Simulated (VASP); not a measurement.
Wanted: the native input for a VASP 6.6.1 run.

| Quantity | Value |
| --- | --- |
| Task | relaxation of cell and atoms |
| Functional | PBE |
| Potentials or basis | VASP PAW PBE potentials, release 64 (Zr_sv, B_h) |
| Cutoff | 1230 eV |
| k mesh | 6 × 6 × 4 |
| Occupations | gaussian, width 0.1 eV |
| Spin | no spin polarisation |
| Dipole correction | no |
| Further INCAR settings | ALGO = Normal; EDIFF = 1e-07; IBRION = 2; EDIFFG = -0.04; NSW = 90; ISIF = 3 |

The structure of ZrB3 lies in POSCAR:

```
ZrB3
1.0
    4.5766734706      0.0000000000      0.0000000000
   -2.2883367353      3.9635154903      0.0000000000
    0.0000000000      0.0000000000      4.1345544708
Zr B
2 6
Direct
    0.0000000000      0.0000000000      0.0000000000
    0.0000000000      0.0000000000      0.5000000000
    0.3115000000      0.3115000000      0.2500000000
    0.0000000000      0.3115000000      0.7500000000
    0.6885000000      0.0000000000      0.2500000000
    0.6885000000      0.6885000000      0.7500000000
    0.0000000000      0.6885000000      0.2500000000
    0.3115000000      0.0000000000      0.7500000000
```

The input as run:

INCAR

```
SYSTEM = ZrB3
PREC = Accurate ; ENCUT = 1230
EDIFF = 1E-7 ; ISMEAR = 0
SIGMA = 0.1 ; LREAL = .False.
LASPH = .True. ; NELM = 120
ALGO = Normal ; ISIF = 3
LWAVE = .False. ; LCHARG = .False.
GGA = PE ; IBRION = 2
NSW = 90 ; EDIFFG = -0.04
GGA_COMPAT = .False. ; NELMIN = 4
```

KPOINTS

```
Automatic mesh
0
Gamma
  6 6 4
  0 0 0
```

Potentials or basis: VASP PAW PBE potentials, release 64 (Zr_sv, B_h).

The run is started by

```sh
$ cat potpaw_PBE.64/Zr_sv/POTCAR potpaw_PBE.64/B_h/POTCAR > POTCAR
$ mpirun -np 1 vasp_std > vasp.out
```

Results of the run:

* Relaxed volume: 9.92 Å³/atom
* Relaxed cell: a = 3.589 Å, b = 3.589 Å, c = 7.111 Å, α = 90.00°, β = 90.00°, γ = 120.00°
* Space group after relaxing (to 0.1 Å): P6/mmm (No. 191)
* Pressure after relaxing: -0.4 GPa
* Largest force after relaxing: 0.039 eV/Å
* Band gap on the k mesh: zero (bands 21 and 22 overlap by 3.37 eV)

Caveat: the k points lie up to 0.34 Å⁻¹ apart in the final cell, too coarse for converged energies and pressures of a metal; a cell axis changed by over 15 % at a fixed basis, so the end point is rough.

Wall time 75 min on 1 thread of AMD EPYC 7R43 64-Core Processor (Zen 3), with other jobs on the host, peak memory 0.5 GiB.
